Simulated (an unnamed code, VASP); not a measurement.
## Two plane-wave programs on WSeS

Contents of POSCAR:

```
WSeS
1.0
    3.2467166458      0.0000000000      0.0000000000
   -1.6233583229      2.8117390941      0.0000000000
    0.0000000000      0.0000000000     31.0351730800
W S Se
1 1 1
Direct
    0.3333333333      0.6666666667      0.2918038827
    0.6666666667      0.3333333333      0.3409670555
    0.6666666667      0.3333333333      0.2372097102
```

INCAR.step1

```
PREC = Accurate ; ENCUT = 520
EDIFF = 1E-5 ; ISMEAR = 0
SIGMA = 0.01 ; LREAL = F
LASPH = T ; NELM = 100
ALGO = Normal ; ISIF = 2
LWAVE = T ; LCHARG = F
LDIPOL = T ; IDIPOL = 3
DIPOL = 0.5 0.5 0.290 ; NBANDS = 20
GGA = PE
```

The input INCAR.step2:

```
PREC = Accurate ; ENCUT = 520
EDIFF = 1E-6 ; ISMEAR = 0
SIGMA = 0.01 ; LREAL = F
LASPH = T ; NELM = 100
ALGO = Normal ; ISIF = 2
LWAVE = F ; LCHARG = F
LDIPOL = T ; IDIPOL = 3
DIPOL = 0.5 0.5 0.290 ; GGA = PE
LHFCALC = T ; HFSCREEN = 0.2079
PRECFOCK = Normal ; NBANDS = 20
ISTART = 1
```

The input KPOINTS:

```
regular mesh
0
Gamma
  6 6 1
```

Input for the unnamed code:

```yaml
crystal:
  lattice:
    - [3.2467166458, 0.0, 0.0]
    - [-1.6233583229, 2.8117390941, 0.0]
    - [0.0, 0.0, 31.03517308]
  atoms:
    - { symbol: W, position: [0.3333333333, 0.6666666667, 0.2918038827] }
    - { symbol: S, position: [0.6666666667, 0.3333333333, 0.3409670555] }
    - { symbol: Se, position: [0.6666666667, 0.3333333333, 0.2372097102] }
  periodic: [true, true, false]
kpoints:
  mp_grid: { grid: [6, 6, 1] }
  band_path:
    path: [[0.0, 0.0, 0.0], [0.5, 0.0, 0.0], [0.3333333333, 0.3333333333, 0.0]]
    npoints: 1
hamiltonian:
  xc: hse06
scf:
  occupations: { method: fixed }
  n_extra_bands: 4
output:
  forces: true
  stress: true
  eigenvalues: true
  write_density: true
  write_potential: true
  elf: true
  volumetric_format: npy
```

Alike in both runs: task single point; functional HSE06; k mesh 6 × 6 × 1; no spin polarisation.

|  | VASP | unnamed code |
| --- | --- | --- |
| version | VASP 6.6.1 | unnamed code |
| potentials or method | VASP PAW PBE potentials, release 64 (W_sv, S, Se) | plane waves, PAW |
| plane-wave cutoff (eV) | 520 | 420 |
| occupations | gaussian, width 0.01 eV | fixed |
| valence electrons in the cell | 26 | 36 |

```csv
,VASP,unnamed code,unnamed code less VASP
gap on the k mesh at the Fermi level (eV),2.15,2.15,+0.006
rms of the force components (eV/Å),0.109,0.088,-0.0201
```

Atom by atom the forces differ by 0.023 eV/Å (rms over components). VASP's potentials hold 26 valence electrons a cell and the unnamed code's 36, so a difference there can come from the potentials and not from the codes. The unnamed code's warnings: stress exchange threshold loose, stress scf threshold loose.

Spin-orbit coupling is off throughout.

Run times:

- unnamed code: 192 s of wall time on 4 threads of an Intel Xeon at 2.5 GHz (Skylake/Cascade Lake), started by `dft run input.yaml --threads 4 --pin off --max-ram 5529MiB --backend cpu --events-out ev --progress --plain --runs-dir out`.

Each run was timed once on a shared host, so it is rough. A time includes anything else that the run computed. The unnamed code was a development build. These times show the scale of the cost.
